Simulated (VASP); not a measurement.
# Be3ZnSe4 (I-43m) in VASP: notebook

The runs below take Be3ZnSe4 through single point, relaxation of cell and atoms, with PBE.

All numbers are computed with VASP 6.6.1; they aren't measurements. Logs are shortened: lines on timing, memory, paths and dates and some standing lists are left out, and cuts for length are marked.

### Step 1. The cell of the first run

Symmetry: I-43m, No. 217, cubic system. Conventional cell: a = 6.460 Å, b = 6.460 Å, c = 6.460 Å, α = 90.00°, β = 90.00°, γ = 90.00°. Be (site symmetry -42m) has 8 Se at 2.68 to 2.98 Å and 4 Be at 3.23 Å and 2 Zn at 3.23 Å within 3.5 Å. Zn (site symmetry -43m) has 4 Se at 2.35 Å within 3.1 Å. Se (site symmetry 3m) has 1 Zn at 2.35 Å and 6 Be at 2.68 to 2.98 Å within 3.1 Å.

The cell was generated, and may not be a known phase.

### Step 2. Single point, PBE

INCAR

```
SYSTEM = Be3ZnSe4
  PREC = Accurate
  ENCUT = 600
  EDIFF = 1E-6
  ISMEAR = 0
  SIGMA = 0.15
  LREAL = .False.
  LASPH = .True.
  NELM = 120
  ALGO = Normal
  ISIF = 2
  LWAVE = .False.
  LCHARG = .True.
  GGA = PE
  LELF = .True.
  LVHAR = .True.
  NBANDS = 31
  GGA_COMPAT = .False.
```

KPOINTS

```
Automatic mesh
0
Gamma
  3 3 3
  0 0 0
```

POSCAR

```
Be3ZnSe4
1.0
   -3.2299655310      3.2299655310      3.2299655310
    3.2299655310     -3.2299655310      3.2299655310
    3.2299655310      3.2299655310     -3.2299655310
Be Zn Se
3 1 4
Direct
    0.0000000000      0.5000000000      0.5000000000
    0.5000000000      0.5000000000      0.0000000000
    0.5000000000      0.0000000000      0.5000000000
    0.0000000000      0.0000000000      0.0000000000
    0.0000000000      0.0000000000      0.4202187504
    0.4202187504      0.0000000000      0.0000000000
    0.0000000000      0.4202187504      0.0000000000
    0.5797812496      0.5797812496      0.5797812496
```

Potentials or basis: VASP PAW PBE potentials, release 64 (Be, Zn, Se).

Run with:

```bash
cat potpaw_PBE.64/Be/POTCAR potpaw_PBE.64/Zn/POTCAR potpaw_PBE.64/Se/POTCAR > POTCAR
mpirun -np 1 vasp_std > vasp.out
```

OUTCAR:

```text
SYSTEM = Be3ZnSe4
   PREC = Accurate
   ENCUT = 600
   EDIFF = 1E-6
   ISMEAR = 0
   LREAL = .False.
   LASPH = .True.
   NELM = 120
   ISIF = 2
   GGA = PE

 ion  position               nearest neighbor table
   1  0.000  0.500  0.500-
   2  0.500  0.500  0.000-
   3  0.500  0.000  0.500-
   4  0.000  0.000  0.000-   5 2.35   6 2.35   7 2.35   8 2.35
   5  0.000  0.000  0.420-   4 2.35
   6  0.420  0.000  0.000-   4 2.35
   7  0.000  0.420  0.000-   4 2.35
   8  0.580  0.580  0.580-   4 2.35

  LATTYP: Found a body centered cubic cell.
 ALAT       =     6.4599310620

  Lattice vectors:

 A1 = (  -3.2299655310,   3.2299655310,   3.2299655310)
 A2 = (   3.2299655310,  -3.2299655310,   3.2299655310)
 A3 = (   3.2299655310,   3.2299655310,  -3.2299655310)

Analysis of symmetry for initial positions (statically):
=====================================================================
 Subroutine PRICEL returns:
 Original cell was already a primitive cell.

 Routine SETGRP: Setting up the symmetry group for a
 body centered cubic supercell.

 Subroutine GETGRP returns: Found 24 space group operations
 (whereof 24 operations were pure point group operations)
 out of a pool of 48 trial point group operations.

The static configuration has the point symmetry T_d .

Analysis of symmetry for dynamics (positions and initial velocities):
=====================================================================
 Subroutine PRICEL returns:
 Original cell was already a primitive cell.

 Routine SETGRP: Setting up the symmetry group for a
 body centered cubic supercell.

 Subroutine GETGRP returns: Found 24 space group operations
 (whereof 24 operations were pure point group operations)
 out of a pool of 48 trial point group operations.

The dynamic configuration has the point symmetry T_d .

 Subroutine INISYM returns: Found 24 space group operations
 (whereof 24 operations are pure point group operations),
 and found     1 'primitive' translations

----------------------------------------------------------------------------------------

                                     Primitive cell

  volume of cell :     134.7888

  direct lattice vectors                    reciprocal lattice vectors
    -3.229965531  3.229965531  3.229965531     0.000000000  0.154800414  0.154800414
     3.229965531 -3.229965531  3.229965531     0.154800414  0.000000000  0.154800414
[... 81 lines left out ...]
   NFREE  =      0    steps in history (QN), initial steepest desc. (CG)
   ISIF   =      2    stress and relaxation
   ISYM   =      2    0-nonsym 1-usesym 2-fastsym
   POTIM  = 0.5000    time-step for ionic-motion
   TEBEG  =    0.0;   TEEND  =   0.0 temperature during run
   PSTRESS=    0.0 pullay stress
   NELECT =      42.0000    total number of electrons
   NUPDOWN=      -1.0000    fix difference up-down
   EMIN   =  10.00;   EMAX   =-10.00  energy-range for DOS
   EFERMI =   0.00;   METHOD = LEGACY
   ISMEAR =     0;   SIGMA  =   0.15  broadening in eV -4-tet -1-fermi 0-gaus
   EFERMI_NEDOS =   21; number of points for ismear=-14 and -15
   IALGO  =     38    algorithm
   IMIX   =      4    mixing-type and parameters
     AMIX     =   0.40;   BMIX     =  1.00
     AMIX_MAG =   1.60;   BMIX_MAG =  1.00
  volume/ion in A,a.u.               =      16.85       113.70
  Fermi-wavevector in a.u.,A,eV,Ry     =   1.109873  2.097356 16.759909  1.231819
  Thomas-Fermi vector in A             =   2.246418
   LORBIT       =      0    0 simple, 1 ext, 2 COOP (PROOUT), +10 PAW based schemes
   GGA     = PE    functional components
   LHFCALC =     F    Hartree Fock is set to
   AEXX    =    0.0000 exact exchange contribution
   IVDW    =     0    specifies the selected vdW correction
   LEPSILON=     F    determine dielectric tensor
   LRPA    =     F    only Hartree local field effects (RPA)
 non-spin polarized calculation
 Gauss-broadening in eV      SIGMA  =   0.15
  energy-cutoff  :      600.00
  volume of cell :      134.79
 maximum number of plane-waves:      4537
 NGX is ok and might be reduce to    48
   NGX = 23   NGY = 23   NGZ = 23

 number of electron      42.0000001 magnetization

 Free energy of the ion-electron system (eV)
  ---------------------------------------------------
  ext. energy  EPLUGINS =         0.00000000
  ---------------------------------------------------
  free energy    TOTEN  =       -24.63868531 eV

  energy without entropy =      -24.62644301  energy(sigma->0) =      -24.63256416

 E-fermi :   4.7770     XC(G=0): -10.1745

 val. band max:        4.7015330735   @ k =   0.0000   0.0000   0.0000
 cond. band min:       5.5157339968   @ k =   0.3333   0.0000   0.0000
 fundamental gap:      0.8142009233
 Fermi energy:         4.7770265306

 k-point     1 :       0.0000    0.0000    0.0000
  band No.  band energies     occupation
      1     -10.0178      2.00000
      2      -7.6806      2.00000
      3      -7.6806      2.00000
      4      -7.6806      2.00000
      5      -2.2444      2.00000
      6      -2.2444      2.00000
[... 125 lines left out ...]
     30       9.4530      0.00000
     31       9.9402      0.00000

------------------------ aborting loop because EDIFF is reached ----------------------------------------

  FORCE on cell =-STRESS in cart. coord.  units (eV):
  Direction    XX          YY          ZZ          XY          YZ          ZX
  --------------------------------------------------------------------------------------
  -------------------------------------------------------------------------------------
  Total        0.2884613      0.2884613      0.2884613      0.0000000     -0.0000000      0.0000000
  in kB        3.4288188      3.4288188      3.4288188      0.0000000     -0.0000000      0.0000000
  external PRESSURE =       3.4288188 kB  Pullay stress =       0.0000000 kB

 VOLUME and BASIS-vectors are now :
 -----------------------------------------------------------------------------
  energy-cutoff  :      600.00
  volume of cell :      134.79
      direct lattice vectors                 reciprocal lattice vectors
    -3.229965531  3.229965531  3.229965531     0.000000000  0.154800414  0.154800414
     3.229965531 -3.229965531  3.229965531     0.154800414  0.000000000  0.154800414
     3.229965531  3.229965531 -3.229965531     0.154800414  0.154800414  0.000000000

 POSITION                                       TOTAL-FORCE (eV/Angst)
 -----------------------------------------------------------------------------------
      3.22997      0.00000      0.00000         0.000000     -0.000000     -0.000000
      0.00000      0.00000      3.22997         0.000000     -0.000000     -0.000000
      0.00000      3.22997      0.00000         0.000000     -0.000000     -0.000000
      0.00000      0.00000      0.00000         0.000000     -0.000000     -0.000000
      1.35729      1.35729     -1.35729        -0.007358     -0.007358      0.007358
     -1.35729      1.35729      1.35729         0.007358     -0.007358     -0.007358
      1.35729     -1.35729      1.35729        -0.007358      0.007358     -0.007358
      1.87267      1.87267      1.87267         0.007358      0.007358      0.007358
 -----------------------------------------------------------------------------------
    total drift:                               -0.000011     -0.000011     -0.000015

  FREE ENERGIE OF THE ION-ELECTRON SYSTEM (eV)
  ---------------------------------------------------
  free  energy   TOTEN  =       -24.6386853065 eV

  energy  without entropy=      -24.6264430086  energy(sigma->0) =      -24.63256416
```

OSZICAR:

```text
N       E                     dE             d eps       ncg     rms          rms(c)
DAV:   1     0.268379226002E+03    0.26838E+03   -0.19338E+04   248   0.146E+03
DAV:   2     0.909989909733E+01   -0.25928E+03   -0.24336E+03   262   0.303E+02
DAV:   3    -0.243055247858E+02   -0.33405E+02   -0.32555E+02   329   0.107E+02
DAV:   4    -0.252232842698E+02   -0.91776E+00   -0.91390E+00   312   0.168E+01
DAV:   5    -0.252334868414E+02   -0.10203E-01   -0.10199E-01   306   0.192E+00    0.904E+00
DAV:   6    -0.246359996848E+02    0.59749E+00   -0.14721E+00   360   0.272E+01    0.633E+00
DAV:   7    -0.246458206974E+02   -0.98210E-02   -0.72816E-01   297   0.462E+00    0.236E+00
DAV:   8    -0.246385428603E+02    0.72778E-02   -0.44053E-02   297   0.901E-01    0.791E-01
DAV:   9    -0.246386920506E+02   -0.14919E-03   -0.29557E-03   297   0.378E-01    0.108E-01
DAV:  10    -0.246386809061E+02    0.11145E-04   -0.68417E-04   369   0.177E-01    0.437E-02
DAV:  11    -0.246386853056E+02   -0.43995E-05   -0.17683E-04   298   0.845E-02    0.139E-02
DAV:  12    -0.246386853065E+02   -0.84219E-09   -0.49437E-06   305   0.165E-02
   1 F= -.24638685E+02 E0= -.24632564E+02  d E =-.122423E-01
```

stdout:

```text
POSCAR found type information on POSCAR BeZnSe
 POSCAR found :  3 types and       8 ions
 scaLAPACK will be used
 LDA part: xc-table for (Slater+PW92), standard interpolation
 POSCAR, INCAR and KPOINTS ok, starting setup
 FFT: planning ... GRIDC
 FFT: planning ... GRID_SOFT
 FFT: planning ... GRID
 WAVECAR not read
 entering main loop
```

Run time: 30 s. Hardware: 1 thread of Intel Xeon 8259CL, shared host; peak memory 0.31 GiB.

What came out:

* Free energy: -24.6387 eV
* Pressure: 0.3 GPa
* Largest force: 0.013 eV/Å
* Band gap on the k mesh: 0.05 eV (least direct gap 0.83 eV)

Forces in eV/Å, atoms in the order of the input:
```
Be   0.000  0.000  0.000
Be   0.000  0.000  0.000
Be   0.000  0.000  0.000
Zn   0.000  0.000  0.000
Se  -0.007 -0.007  0.007
Se   0.007 -0.007 -0.007
Se  -0.007  0.007 -0.007
Se   0.007  0.007  0.007
```

Caveat: the k points lie up to 0.46 Å⁻¹ apart; the smearing spreads over this small gap; semilocal functionals underestimate gaps, and a narrow one can read as zero; an odd mesh through Γ misses points on the zone boundary, where band edges can lie.

### Step 3. Relaxation of cell and atoms, PBE

This run uses another cell than the first one, of 19.87 Å³/atom.

INCAR

```
SYSTEM = Be3ZnSe4
ALGO = Normal
EDIFF = 1E-7
EDIFFG = -0.08
ENCUT = 600
GGA = PE
GGA_COMPAT = .False.
IBRION = 2
ISIF = 3
ISMEAR = 0
LASPH = .True.
LCHARG = .False.
LREAL = .False.
LWAVE = .False.
NELM = 120
NELMIN = 4
NSW = 36
PREC = Accurate
SIGMA = 0.15
```

KPOINTS

```
k-points
0
Gamma
  3 3 3
  0 0 0
```

POSCAR

```
Be3ZnSe4
1.0
   -3.4125574800      3.4125574800      3.4125574800
    3.4125574800     -3.4125574800      3.4125574800
    3.4125574800      3.4125574800     -3.4125574800
Be Zn Se
3 1 4
Direct
    0.0000000000      0.5000000000      0.5000000000
    0.5000000000      0.5000000000      0.0000000000
    0.5000000000      0.0000000000      0.5000000000
    0.0000000000      0.0000000000      0.0000000000
    0.0000000000      0.0000000000      0.3282131300
    0.3282131300      0.0000000000      0.0000000000
    0.0000000000      0.3282131300      0.0000000000
    0.6717868700      0.6717868700      0.6717868700
```

Potentials or basis: VASP PAW PBE potentials, release 64 (Be, Zn, Se).

Run with:

```bash
cat potpaw_PBE.64/Be/POTCAR potpaw_PBE.64/Zn/POTCAR potpaw_PBE.64/Se/POTCAR > POTCAR
mpirun -np 1 vasp_std > vasp.out
```

Wall time 6.2 min (1 thread of Intel Xeon 8481C, shared host); peak memory 0.35 GiB.

The run converged. Its results:

| Property | Result |
| --- | --- |
| Free energy | -24.6414 eV |
| Relaxed volume | 16.95 Å³/atom |
| Relaxed cell | a = 5.606 Å, b = 5.606 Å, c = 5.606 Å, α = 109.47°, β = 109.47°, γ = 109.47° |
| Space group after relaxing (to 0.1 Å) | I-43m (No. 217) |
| Energy gained by relaxing | 1077.6 meV/atom |
| Ionic steps | 11 |
| Pressure after relaxing | 0.0 GPa |
| Band gap on the k mesh | 0.03 eV (least direct gap 0.79 eV) |

Forces in eV/Å, atoms in the order of the input:
```
Be   0.000  0.000  0.000
Be   0.000  0.000  0.000
Be   0.000  0.000  0.000
Zn   0.000  0.000  0.000
Se   0.001  0.001 -0.001
Se  -0.001  0.001  0.001
Se   0.001 -0.001  0.001
Se  -0.001 -0.001 -0.001
```

The path:
```tsv
step	energy change (eV)	largest force (eV/Å)	pressure (GPa)	volume (Å³)
1	0.0000	11.4646	18.74	158.96
2	-3.4174	1.1774	-12.90	218.66
3	-6.1836	0.9547	-8.60	186.29
4	-6.1989	1.1099	-8.21	185.19
5	-6.2045	1.3422	-7.62	183.67
6	-7.5634	1.3128	-5.46	161.76
7	-8.4801	1.0182	2.52	134.12
8	-8.4790	0.9755	3.47	132.16
9	-8.5982	0.3130	0.51	133.50
10	-8.6118	0.0264	1.15	133.16
11	-8.6205	0.0023	-0.04	135.59
```

Final structure:
```xyz
8
Lattice="-3.2363 3.2363 3.2363 3.2363 -3.2363 3.2363 3.2363 3.2363 -3.2363" Properties=species:S:1:pos:R:3 pbc="T T T"
Be    3.2363    0.0000    0.0000
Be    0.0000    0.0000    3.2363
Be    0.0000    3.2363    0.0000
Zn    0.0000    0.0000    0.0000
Se    1.3581    1.3581   -1.3581
Se   -1.3581    1.3581    1.3581
Se    1.3581   -1.3581    1.3581
Se    1.8782    1.8782    1.8782
```

Levels at points of the mesh, in eV from the valence-band top:
| k point | band 18 | band 19 | band 20 | band 21 | band 22 | band 23 | band 24 | band 25 |
| --- | --- | --- | --- | --- | --- | --- | --- | --- |
| (0.00, 0.00, 0.00) | -2.02 | -0.76 | -0.76 | -0.76 | 0.03 | 1.58 | 1.58 | 4.48 |

Caveat: the k points lie up to 0.46 Å⁻¹ apart in the final cell; semilocal functionals underestimate gaps, and a narrow one can read as zero; an odd mesh through Γ misses points on the zone boundary, where band edges can lie.

The gap in the log of VASP goes by the Fermi energy; the results here count the filled bands.